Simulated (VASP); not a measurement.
# Rb3Sr (Pm-3m) in VASP: notebook

The runs below take Rb3Sr through single point, relaxation of cell and atoms, with LDA.

Everything below comes from runs of VASP 6.6.1. Logs are shortened: lines on timing, memory, paths and dates and some standing lists are left out, and cuts for length are marked.

### Step 1. The cell of the first run

The structure is cubic, space group Pm-3m (No. 221). Conventional cell: a = 6.563 Å, b = 6.563 Å, c = 6.563 Å, α = 90.00°, β = 90.00°, γ = 90.00°.

### Step 2. Single point, LDA

INCAR

```
PREC = Accurate
ENCUT = 500
EDIFF = 1E-6
ISMEAR = 1
SIGMA = 0.1
LREAL = F
LASPH = T
NELM = 120
ALGO = Normal
ISIF = 2
LWAVE = F
LCHARG = T
GGA = CA
LELF = T
LVHAR = T
NBANDS = 26
GGA_COMPAT = F
```

KPOINTS

```
regular mesh
0
Gamma
  3 3 3
```

POSCAR

```
Rb3Sr
1.0
    6.5629982983      0.0000000000      0.0000000000
    0.0000000000      6.5629982983      0.0000000000
    0.0000000000      0.0000000000      6.5629982983
Rb Sr
3 1
Direct
    0.5000000000      0.0000000000      0.0000000000
    0.0000000000      0.5000000000      0.0000000000
    0.0000000000      0.0000000000      0.5000000000
    0.5000000000      0.5000000000      0.5000000000
```

Potentials or basis: VASP PAW LDA potentials, release 64 (Rb_sv, Sr_sv).

Run with:

```bash
cat potpaw_LDA.64/Rb_sv/POTCAR potpaw_LDA.64/Sr_sv/POTCAR > POTCAR
mpirun -np 1 vasp_std > vasp.out
```

OUTCAR:

```text
PREC = Accurate
   ENCUT = 500
   EDIFF = 1E-6
   ISMEAR = 1
   LREAL = F
   LASPH = T
   NELM = 120
   ISIF = 2
   GGA = CA

 ion  position               nearest neighbor table
   1  0.500  0.000  0.000-   2 4.64   3 4.64   4 4.64   3 4.64   4 4.64   2 4.64   4 4.64   4 4.64
                             2 4.64   3 4.64   3 4.64   2 4.64
   2  0.000  0.500  0.000-   1 4.64   3 4.64   4 4.64   3 4.64   4 4.64   1 4.64   3 4.64   3 4.64
                             1 4.64   4 4.64   4 4.64   1 4.64
   3  0.000  0.000  0.500-   1 4.64   2 4.64   4 4.64   1 4.64   2 4.64   2 4.64   4 4.64   2 4.64
                             1 4.64   4 4.64   1 4.64   4 4.64
   4  0.500  0.500  0.500-   1 4.64   2 4.64   3 4.64   1 4.64   2 4.64   1 4.64   3 4.64   1 4.64
                             2 4.64   3 4.64   2 4.64   3 4.64

  LATTYP: Found a simple cubic cell.
 ALAT       =     6.5629982983

  Lattice vectors:

 A1 = (   6.5629982983,   0.0000000000,   0.0000000000)
 A2 = (   0.0000000000,   6.5629982983,   0.0000000000)
 A3 = (   0.0000000000,   0.0000000000,   6.5629982983)

Analysis of symmetry for initial positions (statically):
=====================================================================
 Subroutine PRICEL returns:
 Original cell was already a primitive cell.

 Routine SETGRP: Setting up the symmetry group for a
 simple cubic supercell.

 Subroutine GETGRP returns: Found 48 space group operations
 (whereof 48 operations were pure point group operations)
 out of a pool of 48 trial point group operations.

The static configuration has the point symmetry O_h .

Analysis of symmetry for dynamics (positions and initial velocities):
=====================================================================
 Subroutine PRICEL returns:
 Original cell was already a primitive cell.

 Routine SETGRP: Setting up the symmetry group for a
 simple cubic supercell.

 Subroutine GETGRP returns: Found 48 space group operations
 (whereof 48 operations were pure point group operations)
 out of a pool of 48 trial point group operations.

The dynamic configuration has the point symmetry O_h .

 Subroutine INISYM returns: Found 48 space group operations
 (whereof 48 operations are pure point group operations),
 and found     1 'primitive' translations

----------------------------------------------------------------------------------------

                                     Primitive cell

  volume of cell :     282.6877

  direct lattice vectors                    reciprocal lattice vectors
     6.562998298  0.000000000  0.000000000     0.152369383  0.000000000  0.000000000
     0.000000000  6.562998298  0.000000000     0.000000000  0.152369383  0.000000000
     0.000000000  0.000000000  6.562998298     0.000000000  0.000000000  0.152369383

  length of vectors
     6.562998298  6.562998298  6.562998298     0.152369383  0.152369383  0.152369383

  position of ions in fractional coordinates (direct lattice)
     0.500000000  0.000000000  0.000000000
     0.000000000  0.500000000  0.000000000
     0.000000000  0.000000000  0.500000000
     0.500000000  0.500000000  0.500000000

  ion indices of the primitive-cell ions
   primitive index   ion index
                 1           1
                 2           2
                 3           3
                 4           4

----------------------------------------------------------------------------------------

 KPOINTS: regular mesh

Automatic generation of k-mesh.
 Grid dimensions read from file:
 generate k-points for:    3    3    3

 Generating k-lattice:

  Cartesian coordinates                     Fractional coordinates (reciprocal lattice)
     0.050789794  0.000000000  0.000000000     0.333333333  0.000000000  0.000000000
     0.000000000  0.050789794  0.000000000     0.000000000  0.333333333  0.000000000
     0.000000000  0.000000000  0.050789794     0.000000000  0.000000000  0.333333333

  Length of vectors
     0.050789794  0.050789794  0.050789794

  Shift w.r.t. Gamma in fractional coordinates (k-lattice)
     0.000000000  0.000000000  0.000000000

 Subroutine IBZKPT returns following result:
 ===========================================

 Found      4 irreducible k-points:

 Following reciprocal coordinates:
            Coordinates               Weight
  0.000000  0.000000  0.000000      1.000000
  0.333333  0.000000  0.000000      6.000000
  0.333333  0.333333  0.000000     12.000000
  0.333333  0.333333  0.333333      8.000000
   k-points           NKPTS =      4   k-points in BZ     NKDIM =      4   number of bands    NBANDS=     26
   number of dos      NEDOS =    301   number of ions     NIONS =      4
   total plane-waves  NPLWV = 110592
   dimension x,y,z NGX =    48 NGY =   48 NGZ =   48
   dimension x,y,z NGXF=    96 NGYF=   96 NGZF=   96
   ions per type =               3   1
   NGX,Y,Z   is equivalent  to a cutoff of  12.16, 12.16, 12.16 a.u.
   NGXF,Y,Z  is equivalent  to a cutoff of  24.32, 24.32, 24.32 a.u.
 SYSTEM =  unknown system
   PREC   = accura    normal or accurate (medium, high low for compatibility)
   ISTART =      0    job   : 0-new  1-cont  2-samecut
   ICHARG =      2    charge: 1-file 2-atom 10-const
   ISPIN  =      1    spin polarized calculation?
   LNONCOLLINEAR =      F non collinear calculations
   LSORBIT =      F    spin-orbit coupling
   LASPH  =      T    aspherical Exc in radial PAW
   ENCUT  =  500.0 eV  36.75 Ry    6.06 a.u.  11.97 11.97 11.97*2*pi/ulx,y,z
   NELM   =    120;   NELMIN=  2; NELMDL= -5     # of ELM steps
   EDIFF  = 0.1E-05   stopping-criterion for ELM
   LREAL  =      F    real-space projection
   EDIFFG = 0.1E-04   stopping-criterion for IOM
   NSW    =      0    number of steps for IOM
   IBRION =     -1    ionic relax: 0-MD 1-quasi-New 2-CG
   NFREE  =      0    steps in history (QN), initial steepest desc. (CG)
   ISIF   =      2    stress and relaxation
   ISYM   =      2    0-nonsym 1-usesym 2-fastsym
   POTIM  = 0.5000    time-step for ionic-motion
   TEBEG  =    0.0;   TEEND  =   0.0 temperature during run
   PSTRESS=    0.0 pullay stress
   NELECT =      37.0000    total number of electrons
   NUPDOWN=      -1.0000    fix difference up-down
   EMIN   =  10.00;   EMAX   =-10.00  energy-range for DOS
   EFERMI =   0.00;   METHOD = LEGACY
   ISMEAR =     1;   SIGMA  =   0.10  broadening in eV -4-tet -1-fermi 0-gaus
   EFERMI_NEDOS =   21; number of points for ismear=-14 and -15
   IALGO  =     38    algorithm
   IMIX   =      4    mixing-type and parameters
     AMIX     =   0.40;   BMIX     =  1.00
     AMIX_MAG =   1.60;   BMIX_MAG =  1.00
  volume/ion in A,a.u.               =      70.67       476.92
  Fermi-wavevector in a.u.,A,eV,Ry     =   0.831202  1.570744  9.400215  0.690896
  Thomas-Fermi vector in A             =   1.944049
   LORBIT       =      0    0 simple, 1 ext, 2 COOP (PROOUT), +10 PAW based schemes
   GGA     = CA    functional components
   LHFCALC =     F    Hartree Fock is set to
   AEXX    =    0.0000 exact exchange contribution
   IVDW    =     0    specifies the selected vdW correction
   LEPSILON=     F    determine dielectric tensor
   LRPA    =     F    only Hartree local field effects (RPA)
 non-spin polarized calculation
 Methfessel and Paxton  Order N= 1 SIGMA  =   0.10
  energy-cutoff  :      500.00
  volume of cell :      282.69
 maximum number of plane-waves:      7183
 NGX is ok and might be reduce to    48

 number of electron      36.9999999 magnetization

 Free energy of the ion-electron system (eV)
  ---------------------------------------------------
  ext. energy  EPLUGINS =         0.00000000
  ---------------------------------------------------
  free energy    TOTEN  =        -4.52962821 eV

  energy without entropy =       -4.52286819  energy(sigma->0) =       -4.52737487

 E-fermi :   0.3283     XC(G=0):  -6.4795

 val. band max:        0.1033185663   @ k =   0.3333   0.3333   0.0000
 cond. band min:       0.3740919589   @ k =   0.3333   0.3333   0.3333
 fundamental gap:      0.2707733926
 Fermi energy:         0.3282598695

 k-point     1 :       0.0000    0.0000    0.0000
  band No.  band energies     occupation
      1     -36.9753      2.00000
      2     -28.0442      2.00000
      3     -28.0311      2.00000
      4     -28.0311      2.00000
      5     -19.0171      2.00000
      6     -19.0171      2.00000
[... 18 lines left out ...]
     25       1.8959     -0.00000
     26       1.8959     -0.00000

 k-point     2 :       0.3333    0.0000    0.0000
  band No.  band energies     occupation
      1     -36.9753      2.00000
      2     -28.0414      2.00000
      3     -28.0338      2.00000
      4     -28.0310      2.00000
      5     -19.0173      2.00000
      6     -19.0170      2.00000
[... 18 lines left out ...]
     25       1.7975     -0.00000
     26       2.1652     -0.00000

 k-point     3 :       0.3333    0.3333    0.0000
  band No.  band energies     occupation
      1     -36.9753      2.00000
      2     -28.0391      2.00000
      3     -28.0343      2.00000
      4     -28.0328      2.00000
      5     -19.0174      2.00000
      6     -19.0173      2.00000
[... 18 lines left out ...]
     25       2.0060     -0.00000
     26       2.1916     -0.00000

 k-point     4 :       0.3333    0.3333    0.3333
  band No.  band energies     occupation
      1     -36.9753      2.00000
      2     -28.0376      2.00000
      3     -28.0343      2.00000
      4     -28.0343      2.00000
      5     -19.0174      2.00000
      6     -19.0174      2.00000
[... 18 lines left out ...]
     25       2.2577     -0.00000
     26       2.2577     -0.00000

------------------------ aborting loop because EDIFF is reached ----------------------------------------

  FORCE on cell =-STRESS in cart. coord.  units (eV):
  Direction    XX          YY          ZZ          XY          YZ          ZX
  --------------------------------------------------------------------------------------
  -------------------------------------------------------------------------------------
  Total       -0.0458645     -0.0458645     -0.0458645      0.0000000      0.0000000      0.0000000
  in kB       -0.2599441     -0.2599441     -0.2599441      0.0000000      0.0000000      0.0000000
  external PRESSURE =      -0.2599441 kB  Pullay stress =       0.0000000 kB

 VOLUME and BASIS-vectors are now :
 -----------------------------------------------------------------------------
  energy-cutoff  :      500.00
  volume of cell :      282.69
      direct lattice vectors                 reciprocal lattice vectors
     6.562998298  0.000000000  0.000000000     0.152369383  0.000000000  0.000000000
     0.000000000  6.562998298  0.000000000     0.000000000  0.152369383  0.000000000
     0.000000000  0.000000000  6.562998298     0.000000000  0.000000000  0.152369383

 POSITION                                       TOTAL-FORCE (eV/Angst)
 -----------------------------------------------------------------------------------
      3.28150      0.00000      0.00000         0.000000      0.000000      0.000000
      0.00000      3.28150      0.00000         0.000000      0.000000      0.000000
      0.00000      0.00000      3.28150         0.000000      0.000000      0.000000
      3.28150      3.28150      3.28150         0.000000      0.000000      0.000000
 -----------------------------------------------------------------------------------
    total drift:                                0.000000     -0.000000      0.000000

  FREE ENERGIE OF THE ION-ELECTRON SYSTEM (eV)
  ---------------------------------------------------
  free  energy   TOTEN  =        -4.5296282108 eV

  energy  without entropy=       -4.5228681898  energy(sigma->0) =       -4.52737487
```

Wall time 26 s (1 thread of Intel Xeon 8481C, shared host); peak memory 0.25 GiB.

Results:

- Free energy: -4.5296 eV
- Pressure: 0.0 GPa
- Band gap on the k mesh: zero (an odd number of electrons rules out a gap without spin polarisation)

Levels at points of the mesh, in eV from the Fermi level:
| k point | band 16 | band 17 | band 18 | band 19 | band 20 | band 21 |
| --- | --- | --- | --- | --- | --- | --- |
| (0.00, 0.00, 0.00) | -12.47 | -2.54 | 0.22 | 0.22 | 0.36 | 1.16 |

### Step 3. Relaxation of cell and atoms, LDA

This run uses another cell than the first one, of 79.61 Å³/atom.

INCAR

```
SYSTEM = Rb3Sr
PREC = Accurate
ENCUT = 500
EDIFF = 1E-7
ISMEAR = 1
SIGMA = 0.1
LREAL = .FALSE.
LASPH = .TRUE.
NELM = 120
ALGO = Normal
ISIF = 3
LWAVE = .FALSE.
LCHARG = .FALSE.
IBRION = 2
NSW = 60
EDIFFG = -0.02
GGA_COMPAT = .FALSE.
NELMIN = 4
```

KPOINTS

```
regular mesh
0
G
  3 3 3
  0 0 0
```

POSCAR

```
Rb3Sr
1.0
    6.8286380000      0.0000000000      0.0000000000
    0.0000000000      6.8286380000      0.0000000000
    0.0000000000      0.0000000000      6.8286380000
Rb Sr
3 1
Direct
    0.5000000000      0.0000000000      0.0000000000
    0.0000000000      0.5000000000      0.0000000000
    0.0000000000      0.0000000000      0.5000000000
    0.5000000000      0.5000000000      0.5000000000
```

Potentials or basis: VASP PAW LDA potentials, release 64 (Rb_sv, Sr_sv).

Run with:

```bash
cat potpaw_LDA.64/Rb_sv/POTCAR potpaw_LDA.64/Sr_sv/POTCAR > POTCAR
mpirun -np 1 vasp_std > vasp.out
```

OUTCAR:

```text
SYSTEM = Rb3Sr
   PREC = Accurate
   ENCUT = 500
   EDIFF = 1E-7
   ISMEAR = 1
   LREAL = .FALSE.
   LASPH = .TRUE.
   NELM = 120
   ISIF = 3
   IBRION = 2
   NSW = 60
   EDIFFG = -0.02
   NELMIN = 4

 ion  position               nearest neighbor table
   1  0.500  0.000  0.000-   2 4.83   3 4.83   4 4.83   3 4.83   4 4.83   2 4.83   4 4.83   4 4.83
                             2 4.83   3 4.83   3 4.83   2 4.83
   2  0.000  0.500  0.000-   1 4.83   3 4.83   4 4.83   3 4.83   4 4.83   1 4.83   3 4.83   3 4.83
                             1 4.83   4 4.83   4 4.83   1 4.83
   3  0.000  0.000  0.500-   1 4.83   2 4.83   4 4.83   1 4.83   2 4.83   2 4.83   4 4.83   2 4.83
                             1 4.83   4 4.83   1 4.83   4 4.83
   4  0.500  0.500  0.500-   1 4.83   2 4.83   3 4.83   1 4.83   2 4.83   1 4.83   3 4.83   1 4.83
                             2 4.83   3 4.83   2 4.83   3 4.83

  LATTYP: Found a simple cubic cell.
 ALAT       =     6.8286380000

  Lattice vectors:

[... 171 lines left out ...]
  Total       -0.9807607     -0.9807607     -0.9807607      0.0000000      0.0000000      0.0000000
  in kB       -4.9348204     -4.9348204     -4.9348204      0.0000000      0.0000000      0.0000000
  external PRESSURE =      -4.9348204 kB  Pullay stress =       0.0000000 kB
[... 101 lines left out ...]
--------------------------------------- Ionic step        4  -------------------------------------------

 number of electron      37.0000001 magnetization

 Free energy of the ion-electron system (eV)
  ---------------------------------------------------
  ext. energy  EPLUGINS =         0.00000000
  ---------------------------------------------------
  free energy    TOTEN  =        -4.53056669 eV

  energy without entropy =       -4.52384069  energy(sigma->0) =       -4.52832469

 E-fermi :   0.3441     XC(G=0):  -6.4963

 val. band max:        0.1192660294   @ k =   0.3333   0.3333   0.0000
 cond. band min:       0.3898958286   @ k =   0.3333   0.3333   0.3333
 fundamental gap:      0.2706297992
 Fermi energy:         0.3440773205

 k-point     1 :       0.0000    0.0000    0.0000
  band No.  band energies     occupation
      1     -36.9521      2.00000
      2     -28.0251      2.00000
      3     -28.0116      2.00000
      4     -28.0116      2.00000
      5     -18.9946      2.00000
      6     -18.9946      2.00000
[... 120 lines left out ...]
  FREE ENERGIE OF THE ION-ELECTRON SYSTEM (eV)
  ---------------------------------------------------
  free  energy   TOTEN  =        -4.5305666937 eV

  energy  without entropy=       -4.5238406908  energy(sigma->0) =       -4.52832469

 reached required accuracy - stopping structural energy minimisation
```

CONTCAR:

```text
Rb3Sr
   1.00000000000000
     6.5502503720666647   -0.0000000000000000    0.0000000000000000
     0.0000000000000000    6.5502503720666647    0.0000000000000000
     0.0000000000000000    0.0000000000000000    6.5502503720666647
  Rb              Sr
     3     1
Direct
     0.5000000000000000    0.0000000000000000    0.0000000000000000
     0.0000000000000000    0.5000000000000000    0.0000000000000000
     0.0000000000000000    0.0000000000000000    0.5000000000000000
     0.5000000000000000    0.5000000000000000    0.5000000000000000

  0.00000000E+00  0.00000000E+00  0.00000000E+00
  0.00000000E+00  0.00000000E+00  0.00000000E+00
  0.00000000E+00  0.00000000E+00  0.00000000E+00
  0.00000000E+00  0.00000000E+00  0.00000000E+00
```

Wall time 2.7 min (1 thread of Intel Xeon (Emerald Rapids), shared host); peak memory 0.28 GiB.

Results:

| Quantity | Value |
| --- | --- |
| Free energy | -4.5306 eV |
| Relaxed volume | 70.26 Å³/atom |
| Relaxed cell | a = 6.550 Å, b = 6.550 Å, c = 6.550 Å, α = 90.00°, β = 90.00°, γ = 90.00° |
| Space group after relaxing (to 0.1 Å) | Pm-3m (No. 221) |
| Energy gained by relaxing | 15.7 meV/atom |
| Ionic steps | 4 |
| Pressure after relaxing | 0.0 GPa |
| Band gap on the k mesh | zero (an odd number of electrons rules out a gap without spin polarisation) |

Step by step:
| step | energy change (eV) | largest force (eV/Å) | pressure (GPa) | volume (Å³) |
| --- | --- | --- | --- | --- |
| 1 | 0.0000 | 0.0000 | -0.49 | 318.42 |
| 2 | -0.0304 | 0.0000 | -0.38 | 307.26 |
| 3 | -0.0611 | 0.0000 | -0.09 | 286.99 |
| 4 | -0.0627 | 0.0000 | 0.01 | 281.04 |

Final structure:
```
Rb Sr
1.0
     6.55025    0.00000    0.00000
     0.00000    6.55025    0.00000
     0.00000    0.00000    6.55025
Rb Sr
3 1
Direct
  0.50000 0.00000 0.00000
  0.00000 0.50000 0.00000
  0.00000 0.00000 0.50000
  0.50000 0.50000 0.50000
```

Levels at points of the mesh, in eV from the Fermi level:
```csv
k point,band 16,band 17,band 18,band 19,band 20,band 21
"(0.00, 0.00, 0.00)",-12.46,-2.55,0.21,0.21,0.36,1.16
```

The gap in the log of VASP goes by the Fermi energy; the results here count the filled bands.